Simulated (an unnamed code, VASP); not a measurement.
Two plane-wave programs on Ga

Contents of INCAR:

```
PREC     = Accurate       # precision mode
ENCUT    = 600            # plane-wave cutoff, eV
EDIFF    = 1E-7           # SCF threshold, eV
ISMEAR   = 0              # smearing method
SIGMA    = 0.1            # smearing width, eV
LREAL    = False          # projectors in reciprocal space
LASPH    = True           # aspherical terms in the spheres
NELM     = 80             # most SCF steps
ALGO     = Fast           # electronic algorithm
ISIF     = 3              # what is computed and relaxed
LWAVE    = False          # write WAVECAR
LCHARG   = False          # write CHGCAR
GGA      = PE             # functional
IBRION   = 2              # ionic algorithm
NSW      = 90             # ionic steps
EDIFFG   = -0.04          # ionic threshold
```

KPOINTS

```
regular mesh
0
Gamma
  6 6 6
```

Contents of POSCAR:

```
Ga
1.0
    3.5806619100      0.0000000000      0.0000000000
    0.0000000000      3.5806619100      0.0000000000
    0.0000000000      0.0000000000      2.8975814000
Ga
1
Direct
    0.0000000000      0.0000000000      0.5000000000
```

Input for the unnamed code:

```yaml
crystal:
  lattice:
    - [3.58066191, 0.0, 0.0]
    - [0.0, 3.58066191, 0.0]
    - [0.0, 0.0, 2.8975814]
  atoms:
    - { symbol: Ga, position: [0.0, 0.0, 0.5] }
basis:
  ecutwfc: 420
kpoints:
  mp_grid: { grid: [6, 6, 6] }
hamiltonian:
  xc: pbe
scf:
  occupations: { method: gaussian, width: 0.1 }
  lower_state_search: "off"
output:
  forces: true
  stress: true
  eigenvalues: true
relax:
  adjacent_minimum: "off"
  f_tol: 0.04
  max_steps: 70
  cell: { stress_tol: 0.4 }
```

Alike in both runs: task relaxation of cell and atoms; functional PBE; k mesh 6 × 6 × 6; occupations gaussian, width 0.1 eV; no spin polarisation.

|  | VASP | unnamed code |
| --- | --- | --- |
| version | VASP 6.6.1 | unnamed code |
| potentials or method | VASP PAW PBE potentials, release 64 (Ga_d) | scalar-relativistic, plane waves, PAW |
| plane-wave cutoff (eV) | 600 | 420 |
| valence electrons in the cell | 13 | 13 |

The unnamed code gave:

| Property | Result |
| --- | --- |
| gap on the k mesh at the Fermi level, each at its own relaxed structure (eV) | none |
| relaxed volume (Å³/atom) | 20.96 |
| relaxed length of the cell vector where the two differ most in proportion (Å) | 2.551 |

Which values does VASP return?

gap on the k mesh at the Fermi level, each at its own relaxed structure (eV): none; relaxed volume (Å³/atom): 20.98; relaxed length of the cell vector where the two differ most in proportion (Å): 2.554.

A gap of «none» marks a metal or a gap that the smearing closes.

The k mesh is coarse, so the values compare programs but aren't converged. Noted on VASP's run: the volume moved by over 15 %.

Cost of the runs:

|  | unnamed code | VASP |
| --- | --- | --- |
| wall time | 15 s | not given |
| run on | 1 thread | 1 core |
| processor | Arm Neoverse N1 | Intel Xeon 8481C |
| launch command | `dft run input.yaml --threads 1 --pin off --max-ram 2560MiB --backend cpu --events-out ev --progress --plain --runs-dir out` | `mpirun -np 1 vasp_std > vasp.out` |

Each time is that of a single run on a shared host, so it is rough. The unnamed code's time covers its whole relaxation, of 8 steps. The unnamed code was a development build.
